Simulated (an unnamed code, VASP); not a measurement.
## Two plane-wave programs on BiIr

```xyz
2
Lattice="0.0000 3.0380 3.0380 3.0380 0.0000 3.0380 3.0380 3.0380 0.0000" Properties=species:S:1:pos:R:3 pbc="T T T"
Ir    0.0000    0.0000    0.0000
Bi    1.5190    1.6390    1.5190
```

Alike in both runs: task single point; functional r2SCAN; k mesh 10 × 10 × 10; occupations gaussian, width 0.05 eV; no spin polarisation.

```csv
,VASP,unnamed code
version,VASP 6.6.1,unnamed code
potentials or method,"VASP PAW PBE potentials, release 64 (Ir, Bi_d), cutoff 520 eV","scalar-relativistic, plane waves, PAW"
valence electrons in the cell,24,32
```

```csv
,VASP,unnamed code,unnamed code less VASP
gap on the k mesh at the Fermi level (eV),none,none,-
pressure (GPa),1.0,0.6,-0.37
"traceless stress, the component that is largest in VASP (GPa)",-5.40,-5.26,+0.135
rms of the force components (eV/Å),0.763,0.750,-0.0127
```

VASP's potentials were made for PBE, not for r2SCAN. Atom by atom the forces differ by 0.013 eV/Å (rms over components). A gap of «none» marks a metal or a gap that the smearing closes. VASP's potentials hold 24 valence electrons a cell and the unnamed code's 32, so a difference there can come from the potentials and not from the codes.

Spin-orbit coupling is off throughout.

Cost of the runs:

- unnamed code: 29 s of wall time on 2 threads of an Arm Neoverse V2, started by `dft run input.yaml --threads 2 --pin off --max-ram 2662MiB --backend cpu --events-out ev --progress --plain --runs-dir out`.

Each time is that of a single run on a shared host, so it is rough. A time includes anything else that the run computed. The unnamed code was a development build.
